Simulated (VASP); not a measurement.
Input of a VASP 6.6.1 run:

File INCAR:

```
SYSTEM = ZrS2
PREC = Accurate ; ENCUT = 520
EDIFF = 1E-6 ; ISMEAR = -1
SIGMA = 0.02 ; LREAL = .False.
LASPH = .True. ; NELM = 100
ALGO = Normal ; ISIF = 2
LWAVE = .False. ; LCHARG = .False.
GGA = PE ; NBANDS = 19
```

KPOINTS

```
Automatic mesh
0
Gamma
  8 8 8
  0 0 0
```

The input POSCAR:

```
ZrS2
1.0
    1.6959345124      1.0290575378      6.1727897270
   -1.6959345124      1.0290575378      6.1727897270
    0.0000000000     -2.0581150757      6.1727897270
Zr S
1 2
Direct
    0.0027619970      0.0027619970     -0.0059015503
    0.4168069329      0.4168069329      0.4235350859
    0.2470977367      0.2470977367      0.2490331311
```

Potentials or basis: VASP PAW PBE potentials, release 64 (Zr_sv, S).

Launch:

```sh
$ cat potpaw_PBE.64/Zr_sv/POTCAR potpaw_PBE.64/S/POTCAR > POTCAR
$ mpirun -np 1 vasp_std > vasp.out
```

Task: Predict the band gap on the k mesh.

Result: 0.11 eV (least direct gap 0.95 eV).

Task: Predict the largest force.

Result: 0.073 eV/Å.

Task: Predict the pressure.

Result: 5.0 GPa.

Forces on the atoms (eV/Å):
```
Zr   0.000  0.019 -0.005
S    0.000 -0.009  0.073
S    0.000 -0.010 -0.067
```

Caveat: the cell differs from its parent crystal (uniaxial x strain -4.8%); the cell stands under pressure. A k mesh can miss the band edges.

Cost: the PBE single point behind this (3 atoms in its input) took 5.6 min of wall time on one MPI rank of Intel Xeon Platinum 8488C (Sapphire Rapids). The host was shared with other jobs, which can slow a run.
